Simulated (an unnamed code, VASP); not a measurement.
# One calculation of MgI2, two programs

File INCAR:

```
PREC = Accurate
ENCUT = 600
EDIFF = 1E-6
ISMEAR = 0
SIGMA = 0.01
LREAL = False
LASPH = True
NELM = 120
ALGO = Normal
ISIF = 2
LWAVE = False
LCHARG = True
GGA = PS
LELF = True
LVHAR = True
NBANDS = 15
GGA_COMPAT = False
```

The input KPOINTS:

```
Automatic mesh
0
Gamma
  6 6 6
```

POSCAR

```
MgI2
1.0
    2.0274773882      1.1705646158      7.2554234560
   -2.0274773882      1.1705646158      7.2554234560
    0.0000000000     -2.3411292317      7.2554234560
Mg I
1 2
Direct
   -0.0000100368     -0.0000100368     -0.0000100368
    0.4179194843      0.4179194843      0.4179194843
    0.2487572191      0.2487572191      0.2487572191
```

Input for the unnamed code:

```yaml
crystal:
  lattice:
    - [2.0274773882, 1.1705646158, 7.255423456]
    - [-2.0274773882, 1.1705646158, 7.255423456]
    - [0.0, -2.3411292317, 7.255423456]
  atoms:
    - { symbol: Mg, position: [-1.00368e-05, -1.00368e-05, -1.00368e-05] }
    - { symbol: I, position: [0.4179194843, 0.4179194843, 0.4179194843] }
    - { symbol: I, position: [0.2487572191, 0.2487572191, 0.2487572191] }
kpoints:
  mp_grid: { grid: [6, 6, 6] }
hamiltonian:
  xc: pbesol
scf:
  occupations: { method: fixed }
  n_extra_bands: 4
output:
  forces: true
  stress: true
  eigenvalues: true
accuracy: low
```

Alike in both runs: task single point; functional PBEsol; k mesh 6 × 6 × 6; no spin polarisation.

|  | VASP | unnamed code |
| --- | --- | --- |
| version | VASP 6.6.1 | unnamed code |
| potentials or method | VASP PAW PBE potentials, release 64 (Mg, I) | plane waves |
| plane-wave cutoff (eV) | 600 | 420 |
| occupations | gaussian, width 0.01 eV | fixed |
| valence electrons in the cell | 16 | 44 |

The unnamed code gave:

```
gap on the k mesh at the Fermi level (eV)                     : 2.66
pressure (GPa)                                                : -0.3
traceless stress, the component that is largest in VASP (GPa) : 0.15
rms of the force components (eV/Å)                            : 0.029
```

Q: What did VASP give for the same quantities?

A: gap on the k mesh at the Fermi level (eV): 2.65; pressure (GPa): -0.4; traceless stress, the component that is largest in VASP (GPa): 0.16; rms of the force components (eV/Å): 0.031.

VASP's potentials were made for PBE, not for PBEsol. Atom by atom the forces differ by 0.002 eV/Å (rms over components). VASP's potentials hold 16 valence electrons a cell and the unnamed code's 44, so a difference there can come from the potentials and not from the codes.

Neither program's run includes spin-orbit coupling.

Cost of the runs:

- unnamed code: 7.5 s of wall time on 4 threads (processor not recorded), started by `dft run input.yaml --threads 4 --pin off --max-ram 3686MiB --backend cpu --events-out ev --progress --plain --runs-dir out`.

Each time is that of a single run on a host shared with other jobs, which can slow it. A run may also have computed things that aren't shown. The unnamed code was a development build. These times show the scale of the cost.
